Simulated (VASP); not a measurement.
Set up this calculation in VASP 6.6.1, as the native input.

| Quantity | Value |
| --- | --- |
| Task | single point |
| Functional | r2SCAN |
| Potentials or basis | VASP PAW PBE potentials, release 64 (Ga_d, As_d) |
| Cutoff | 560 eV |
| k mesh | 8 × 8 × 8 |
| Occupations | fermi-dirac, width 0.02 eV |
| Spin | non-collinear spin, zero start, spin-orbit coupling |
| Starting moments | [[0.0, 0.0, 0.0], [0.0, 0.0, 0.0]] μB |
| Dipole correction | no |
| Further INCAR settings | ALGO = Normal; EDIFF = 1e-06; NBANDS = 40 |

The system is GaAs.

```
Ga As
1.0
     0.00000    2.88975    2.88975
     2.88975    0.00000    2.88975
     2.88975    2.88975    0.00000
Ga As
1 1
Direct
  0.00000 0.00000 0.00000
  0.25000 0.25000 0.25000
```

This cell differs from its parent crystal: strain +2.0%.

The input as run:

POSCAR

```
GaAs
1.0
    0.0000000000      2.8897467974      2.8897467974
    2.8897467974      0.0000000000      2.8897467974
    2.8897467974      2.8897467974      0.0000000000
Ga As
1 1
Direct
    0.0000000000      0.0000000000      0.0000000000
    0.2500000000      0.2500000000      0.2500000000
```

INCAR.step1

```
ALGO = Normal ; EDIFF = 1E-5
ENCUT = 560 ; GGA = PE
GGA_COMPAT = F ; ISMEAR = -1
LASPH = T ; LCHARG = F
LREAL = F ; LSORBIT = T
LWAVE = T ; MAGMOM = 0 0 0 0 0 0
NBANDS = 40 ; NELM = 200
PREC = Accurate ; SIGMA = 0.02
```

INCAR.step2

```
ALGO = Normal ; EDIFF = 1E-6
ENCUT = 560 ; GGA_COMPAT = F
ISIF = 2 ; ISMEAR = -1
ISTART = 1 ; LASPH = T
LCHARG = F ; LMIXTAU = T
LORBIT = 11 ; LORBMOM = T
LREAL = F ; LSORBIT = T
LWAVE = F ; MAGMOM = 0 0 0 0 0 0
METAGGA = R2SCAN ; NBANDS = 40
NELM = 200 ; PREC = Accurate
SIGMA = 0.02
```

KPOINTS

```
k-points
0
Gamma
  8 8 8
```

Potentials or basis: VASP PAW PBE potentials, release 64 (Ga_d, As_d).

Command:

```console
$ cat potpaw_PBE.64/Ga_d/POTCAR potpaw_PBE.64/As_d/POTCAR > POTCAR
$ cp INCAR.step1 INCAR
$ mpirun -np 1 vasp_ncl > vasp.out
$ cp INCAR.step2 INCAR
$ mpirun -np 1 vasp_ncl > vasp.out
```

It gave:

* Pressure: -3.7 GPa
* Net moment: 0.00 μB per cell
* Valence electrons inside the program's atomic spheres: Ga 11.57; As 13.57

Caveat: the cell differs from its parent crystal (strain +2.0%); the cell stands under tension; the PAW data sets were made with another functional, which shifts forces and pressure a little.

It took 18 min on 1 thread of Intel(R) Xeon(R) Platinum 8259CL CPU @ 2.50GHz (Skylake/Cascade Lake), with other jobs on the host, peak memory 0.45 GiB.
